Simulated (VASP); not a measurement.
# Ge (Fd-3m) in VASP: single point with LDA

Aim: the single point of Ge with LDA.

Program: VASP 6.6.1. These are calculated values, not measurements. Logs are shortened: lines on timing, memory, paths and dates and some standing lists are left out, and cuts for length are marked.

## (1) The cell of the first run

Symmetry: Fd-3m, No. 227, cubic system. Conventional cell: a = 5.622 Å, b = 5.622 Å, c = 5.622 Å, α = 90.00°, β = 90.00°, γ = 90.00°. Ge (site symmetry -43m) has 4 Ge at 2.43 Å within 3.2 Å.

## (2) Single point, LDA

Input file INCAR:

```
PREC = Accurate
ENCUT = 500
EDIFF = 1E-6
ISMEAR = 0
SIGMA = 0.1
LREAL = F
LASPH = T
NELM = 120
ALGO = Normal
ISIF = 2
LWAVE = F
LCHARG = F
GGA = CA
NBANDS = 21
GGA_COMPAT = F
```

Input file KPOINTS:

```
Automatic mesh
0
Gamma
  14 14 14
```

Input file POSCAR:

```
Ge
1.0
    0.0000000000      2.8107739343      2.8107739343
    2.8107739343      0.0000000000      2.8107739343
    2.8107739343      2.8107739343      0.0000000000
Ge
2
Direct
    0.0000000000      0.0000000000      0.0000000000
    0.2500000000      0.2500000000      0.2500000000
```

Potentials or basis: VASP PAW LDA potentials, release 64 (Ge_d).

The run is started by

```console
$ cat potpaw_LDA.64/Ge_d/POTCAR > POTCAR
$ mpirun -np 1 vasp_std > vasp.out
```

OUTCAR:

```text
PREC = Accurate
   ENCUT = 500
   EDIFF = 1E-6
   ISMEAR = 0
   LREAL = F
   LASPH = T
   NELM = 120
   ISIF = 2
   GGA = CA

 ion  position               nearest neighbor table
   1  0.000  0.000  0.000-   2 2.43   2 2.43   2 2.43   2 2.43
   2  0.250  0.250  0.250-   1 2.43   1 2.43   1 2.43   1 2.43

  LATTYP: Found a face centered cubic cell.
 ALAT       =     5.6215478686

  Lattice vectors:

 A1 = (   0.0000000000,   2.8107739343,   2.8107739343)
 A2 = (   2.8107739343,   0.0000000000,   2.8107739343)
 A3 = (   2.8107739343,   2.8107739343,   0.0000000000)

Analysis of symmetry for initial positions (statically):
=====================================================================
 Subroutine PRICEL returns:
 Original cell was already a primitive cell.

 Routine SETGRP: Setting up the symmetry group for a
 face centered cubic supercell.

 Subroutine GETGRP returns: Found 48 space group operations
 (whereof 24 operations were pure point group operations)
 out of a pool of 48 trial point group operations.

The static configuration has the point symmetry T_d .
 The point group associated with its full space group is O_h .

Analysis of symmetry for dynamics (positions and initial velocities):
=====================================================================
 Subroutine PRICEL returns:
 Original cell was already a primitive cell.

 Routine SETGRP: Setting up the symmetry group for a
 face centered cubic supercell.

 Subroutine GETGRP returns: Found 48 space group operations
 (whereof 24 operations were pure point group operations)
 out of a pool of 48 trial point group operations.

The dynamic configuration has the point symmetry T_d .
 The point group associated with its full space group is O_h .

 Subroutine INISYM returns: Found 48 space group operations
 (whereof 24 operations are pure point group operations),
 and found     1 'primitive' translations

----------------------------------------------------------------------------------------

                                     Primitive cell

  volume of cell :      44.4128

  direct lattice vectors                    reciprocal lattice vectors
     0.000000000  2.810773934  2.810773934    -0.177886949  0.177886949  0.177886949
     2.810773934  0.000000000  2.810773934     0.177886949 -0.177886949  0.177886949
     2.810773934  2.810773934  0.000000000     0.177886949  0.177886949 -0.177886949

  length of vectors
     3.975034619  3.975034619  3.975034619     0.308109234  0.308109234  0.308109234

  position of ions in fractional coordinates (direct lattice)
     0.000000000  0.000000000  0.000000000
     0.250000000  0.250000000  0.250000000

  ion indices of the primitive-cell ions
   primitive index   ion index
                 1           1
                 2           2

----------------------------------------------------------------------------------------

 KPOINTS: Automatic mesh

Automatic generation of k-mesh.
 Grid dimensions read from file:
 generate k-points for:   14   14   14

 Generating k-lattice:

  Cartesian coordinates                     Fractional coordinates (reciprocal lattice)
    -0.012706211  0.012706211  0.012706211     0.071428571  0.000000000  0.000000000
     0.012706211 -0.012706211  0.012706211     0.000000000  0.071428571  0.000000000
     0.012706211  0.012706211 -0.012706211     0.000000000  0.000000000  0.071428571

  Length of vectors
     0.022007802  0.022007802  0.022007802

  Shift w.r.t. Gamma in fractional coordinates (k-lattice)
     0.000000000  0.000000000  0.000000000

 Subroutine IBZKPT returns following result:
 ===========================================

 Found    104 irreducible k-points:

 Following reciprocal coordinates:
            Coordinates               Weight
  0.000000  0.000000  0.000000      1.000000
  0.071429  0.000000  0.000000      8.000000
  0.142857  0.000000  0.000000      8.000000
  0.214286  0.000000  0.000000      8.000000
  0.285714  0.000000  0.000000      8.000000
  0.357143  0.000000  0.000000      8.000000
[... 16 lines left out ...]
  0.214286  0.142857  0.000000     24.000000
  0.285714  0.142857  0.000000     24.000000
 [... further k-points ...]
   k-points           NKPTS =    104   k-points in BZ     NKDIM =    104   number of bands    NBANDS=     21
   number of dos      NEDOS =    301   number of ions     NIONS =      2
   total plane-waves  NPLWV =  27000
   dimension x,y,z NGX =    30 NGY =   30 NGZ =   30
   dimension x,y,z NGXF=    60 NGYF=   60 NGZF=   60
   ions per type =               2
   NGX,Y,Z   is equivalent  to a cutoff of  12.55, 12.55, 12.55 a.u.
   NGXF,Y,Z  is equivalent  to a cutoff of  25.09, 25.09, 25.09 a.u.
 SYSTEM =  unknown system
   PREC   = accura    normal or accurate (medium, high low for compatibility)
   ISTART =      0    job   : 0-new  1-cont  2-samecut
   ICHARG =      2    charge: 1-file 2-atom 10-const
   ISPIN  =      1    spin polarized calculation?
   LNONCOLLINEAR =      F non collinear calculations
   LSORBIT =      F    spin-orbit coupling
   LASPH  =      T    aspherical Exc in radial PAW
   ENCUT  =  500.0 eV  36.75 Ry    6.06 a.u.   7.25  7.25  7.25*2*pi/ulx,y,z
   NELM   =    120;   NELMIN=  2; NELMDL= -5     # of ELM steps
   EDIFF  = 0.1E-05   stopping-criterion for ELM
   LREAL  =      F    real-space projection
   EDIFFG = 0.1E-04   stopping-criterion for IOM
   NSW    =      0    number of steps for IOM
   IBRION =     -1    ionic relax: 0-MD 1-quasi-New 2-CG
   NFREE  =      0    steps in history (QN), initial steepest desc. (CG)
   ISIF   =      2    stress and relaxation
   ISYM   =      2    0-nonsym 1-usesym 2-fastsym
   POTIM  = 0.5000    time-step for ionic-motion
   TEBEG  =    0.0;   TEEND  =   0.0 temperature during run
   PSTRESS=    0.0 pullay stress
   NELECT =      28.0000    total number of electrons
   NUPDOWN=      -1.0000    fix difference up-down
   EMIN   =  10.00;   EMAX   =-10.00  energy-range for DOS
   EFERMI =   0.00;   METHOD = LEGACY
   ISMEAR =     0;   SIGMA  =   0.10  broadening in eV -4-tet -1-fermi 0-gaus
   EFERMI_NEDOS =   21; number of points for ismear=-14 and -15
   IALGO  =     38    algorithm
   IMIX   =      4    mixing-type and parameters
     AMIX     =   0.40;   BMIX     =  1.00
     AMIX_MAG =   1.60;   BMIX_MAG =  1.00
  volume/ion in A,a.u.               =      22.21       149.86
  Fermi-wavevector in a.u.,A,eV,Ry     =   1.403756  2.652714 26.810697  1.970531
  Thomas-Fermi vector in A             =   2.526386
   LORBIT       =      0    0 simple, 1 ext, 2 COOP (PROOUT), +10 PAW based schemes
   GGA     = CA    functional components
   LHFCALC =     F    Hartree Fock is set to
   AEXX    =    0.0000 exact exchange contribution
   IVDW    =     0    specifies the selected vdW correction
   LEPSILON=     F    determine dielectric tensor
   LRPA    =     F    only Hartree local field effects (RPA)
 non-spin polarized calculation
 Gauss-broadening in eV      SIGMA  =   0.10
  energy-cutoff  :      500.00
  volume of cell :       44.41
 maximum number of plane-waves:      1158
 NGX is ok and might be reduce to    30

 number of electron      28.0000032 magnetization

 Free energy of the ion-electron system (eV)
  ---------------------------------------------------
  ext. energy  EPLUGINS =         0.00000000
  ---------------------------------------------------
  free energy    TOTEN  =       -10.39168786 eV

  energy without entropy =      -10.39150654  energy(sigma->0) =      -10.39159720

 E-fermi :   4.9500     XC(G=0): -10.3797

 val. band max:        4.9457923696   @ k =   0.0000   0.0000   0.0000
 cond. band min:       5.0385513108   @ k =   0.5000   0.0000   0.0000
 fundamental gap:      0.0927589412
 Fermi energy:         4.9499632347

 k-point     1 :       0.0000    0.0000    0.0000
  band No.  band energies     occupation
      1     -20.0553      2.00000
      2     -20.0553      2.00000
      3     -20.0553      2.00000
      4     -20.0170      2.00000
      5     -20.0170      2.00000
      6     -19.7957      2.00000
[... 13 lines left out ...]
     20      14.5161      0.00000
     21      14.5161      0.00000

 k-point     2 :       0.0714    0.0000    0.0000
  band No.  band energies     occupation
      1     -20.0587      2.00000
      2     -20.0587      2.00000
      3     -20.0544      2.00000
      4     -20.0123      2.00000
      5     -20.0123      2.00000
      6     -19.8011      2.00000
[... 13 lines left out ...]
     20      14.0000      0.00000
     21      14.0000      0.00000

 k-point     3 :       0.1429    0.0000    0.0000
  band No.  band energies     occupation
      1     -20.0655      2.00000
      2     -20.0655      2.00000
      3     -20.0519      2.00000
      4     -20.0023      2.00000
      5     -20.0023      2.00000
      6     -19.8102      2.00000
[... 13 lines left out ...]
     20      13.4229      0.00000
     21      13.4229      0.00000

 k-point     4 :       0.2143    0.0000    0.0000
  band No.  band energies     occupation
      1     -20.0718      2.00000
      2     -20.0718      2.00000
      3     -20.0482      2.00000
      4     -19.9917      2.00000
      5     -19.9917      2.00000
      6     -19.8187      2.00000
[... 13 lines left out ...]
     20      13.2070      0.00000
     21      13.2070      0.00000

 k-point     5 :       0.2857    0.0000    0.0000
  band No.  band energies     occupation
      1     -20.0764      2.00000
      2     -20.0764      2.00000
      3     -20.0441      2.00000
      4     -19.9829      2.00000
      5     -19.9829      2.00000
      6     -19.8251      2.00000
[... 13 lines left out ...]
     20      13.4806      0.00000
     21      13.4806      0.00000

 k-point     6 :       0.3571    0.0000    0.0000
  band No.  band energies     occupation
      1     -20.0792      2.00000
      2     -20.0792      2.00000
      3     -20.0404      2.00000
      4     -19.9770      2.00000
      5     -19.9770      2.00000
      6     -19.8290      2.00000
[... 13 lines left out ...]
     20      14.2286      0.00000
     21      14.2286      0.00000

 k-point     7 :       0.4286    0.0000    0.0000
  band No.  band energies     occupation
      1     -20.0805      2.00000
      2     -20.0805      2.00000
      3     -20.0378      2.00000
      4     -19.9739      2.00000
      5     -19.9739      2.00000
      6     -19.8308      2.00000
[... 13 lines left out ...]
     20      15.3056      0.00000
     21      15.3056      0.00000
[... 291 lines left out ...]
      1     -20.0722      2.00000
      2     -20.0658      2.00000
      3     -20.0508      2.00000
      4     -20.0000      2.00000
      5     -19.9916      2.00000
      6     -19.8230      2.00000
[... 13 lines left out ...]
     20      12.8439      0.00000
     21      13.5596      0.00000

 k-point    21 :      -0.0714    0.0714    0.0000
  band No.  band energies     occupation
      1     -20.0650      2.00000
      2     -20.0595      2.00000
      3     -20.0546      2.00000
      4     -20.0086      2.00000
      5     -20.0034      2.00000
      6     -19.8122      2.00000
[... 13 lines left out ...]
     20      13.2470      0.00000
     21      13.8021      0.00000

 k-point    22 :       0.1429    0.1429    0.0000
  band No.  band energies     occupation
      1     -20.0641      2.00000
      2     -20.0629      2.00000
      3     -20.0629      2.00000
      4     -20.0047      2.00000
      5     -19.9861      2.00000
      6     -19.8389      2.00000
[... 13 lines left out ...]
     20      12.7555      0.00000
     21      14.8666      0.00000

 k-point    23 :       0.2143    0.1429    0.0000
  band No.  band energies     occupation
      1     -20.0727      2.00000
      2     -20.0674      2.00000
      3     -20.0578      2.00000
      4     -19.9967      2.00000
      5     -19.9735      2.00000
      6     -19.8527      2.00000
[... 13 lines left out ...]
     20      13.5450      0.00000
     21      14.7604      0.00000

 k-point    24 :       0.2857    0.1429    0.0000
  band No.  band energies     occupation
      1     -20.0814      2.00000
      2     -20.0725      2.00000
      3     -20.0493      2.00000
      4     -19.9870      2.00000
      5     -19.9622      2.00000
      6     -19.8631      2.00000
[... 13 lines left out ...]
     20      14.1652      0.00000
     21      14.7887      0.00000

 [... further k-points ...]

------------------------ aborting loop because EDIFF is reached ----------------------------------------

  FORCE on cell =-STRESS in cart. coord.  units (eV):
  Direction    XX          YY          ZZ          XY          YZ          ZX
  --------------------------------------------------------------------------------------
  -------------------------------------------------------------------------------------
  Total        0.0446908      0.0446908      0.0446908      0.0000000      0.0000000      0.0000000
  in kB        1.6122074      1.6122074      1.6122074      0.0000000      0.0000000      0.0000000
  external PRESSURE =       1.6122074 kB  Pullay stress =       0.0000000 kB

 VOLUME and BASIS-vectors are now :
 -----------------------------------------------------------------------------
  energy-cutoff  :      500.00
  volume of cell :       44.41
      direct lattice vectors                 reciprocal lattice vectors
     0.000000000  2.810773934  2.810773934    -0.177886949  0.177886949  0.177886949
     2.810773934  0.000000000  2.810773934     0.177886949 -0.177886949  0.177886949
     2.810773934  2.810773934  0.000000000     0.177886949  0.177886949 -0.177886949

 POSITION                                       TOTAL-FORCE (eV/Angst)
 -----------------------------------------------------------------------------------
      0.00000      0.00000      0.00000         0.000000      0.000000      0.000000
      1.40539      1.40539      1.40539        -0.000000     -0.000000     -0.000000
 -----------------------------------------------------------------------------------
    total drift:                                0.000000     -0.000000      0.000000

  FREE ENERGIE OF THE ION-ELECTRON SYSTEM (eV)
  ---------------------------------------------------
  free  energy   TOTEN  =       -10.3916878555 eV

  energy  without entropy=      -10.3915065408  energy(sigma->0) =      -10.39159720
```

It took 81 s on 1 thread of Intel Xeon 8481C, shared host; peak memory 0.19 GiB.

What came out:

```yaml
Free_energy: -10.3917 eV
Pressure: 0.2 GPa
Band_gap_on_the_k_mesh: 0.03 eV
```

Caveat: the smearing spreads over this small gap.

The gap in the log of VASP goes by the Fermi energy; the results here count the filled bands.